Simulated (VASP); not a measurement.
Set up this calculation in VASP 6.6.1, as the native input.

- Task: single point
- Functional: PBEsol
- Potentials or basis: VASP PAW PBE potentials, release 64 (Ta_pv, C)
- Cutoff: 800 eV
- k mesh: 12 × 12 × 12
- Occupations: gaussian, width 0.1 eV
- Spin: no spin polarisation
- Dipole correction: no
- Second try: timeout
- Further INCAR settings: ALGO = Normal; EDIFF = 1e-06; NBANDS = 37

The structure of Ta4C3 lies in POSCAR:

```
Ta4C3
1.0
    1.5817823943      0.9132424914     10.3676178798
   -1.5817823943      0.9132424914     10.3676178798
    0.0000000000     -1.8264849820     10.3676178799
Ta C
4 3
Direct
    0.3735147396      0.3735147396      0.3735147396
    0.6254316905      0.6254316905      0.6254316905
    0.2087371642      0.2087371642      0.2087371642
    0.7943511593      0.7943511593      0.7943511593
    0.5022318092      0.5022318092      0.5022318092
    0.9961858590      0.9961858590      0.9961858590
    0.0845475882      0.0845475882      0.0845475882
```

These files were run (other wordings do the same):

INCAR

```
SYSTEM = Ta4C3
PREC = Accurate ; ENCUT = 800
EDIFF = 1E-6 ; ISMEAR = 0
SIGMA = 0.1 ; LREAL = .FALSE.
LASPH = .TRUE. ; NELM = 120
ALGO = Normal ; ISIF = 2
LWAVE = .FALSE. ; LCHARG = .TRUE.
GGA = PS ; LVHAR = .TRUE.
NBANDS = 37 ; GGA_COMPAT = .FALSE.
KPAR = 8
```

KPOINTS

```
Automatic mesh
0
G
  12 12 12
  0 0 0
```

Potentials or basis: VASP PAW PBE potentials, release 64 (Ta_pv, C).

The run is started by

```bash
$ cat potpaw_PBE.64/Ta_pv/POTCAR potpaw_PBE.64/C/POTCAR > POTCAR
$ mpirun -np 8 vasp_std > vasp.out
```

Results of the run:

```
Pressure               : -14.9 GPa
Largest force          : 0.037 eV/Å
Band gap on the k mesh : zero (bands 28 and 29 overlap by 0.20 eV)
```

Caveat: the cell stands under tension; the PAW data sets were made with another functional, which shifts forces and pressure a little; spin-orbit coupling is left out, which moves the levels of the heavy elements.

Run time: 44 min on 8 MPI ranks on AMD EPYC 7R13 Processor (Zen 3) (shared host), peak memory 2.3 GiB a rank.
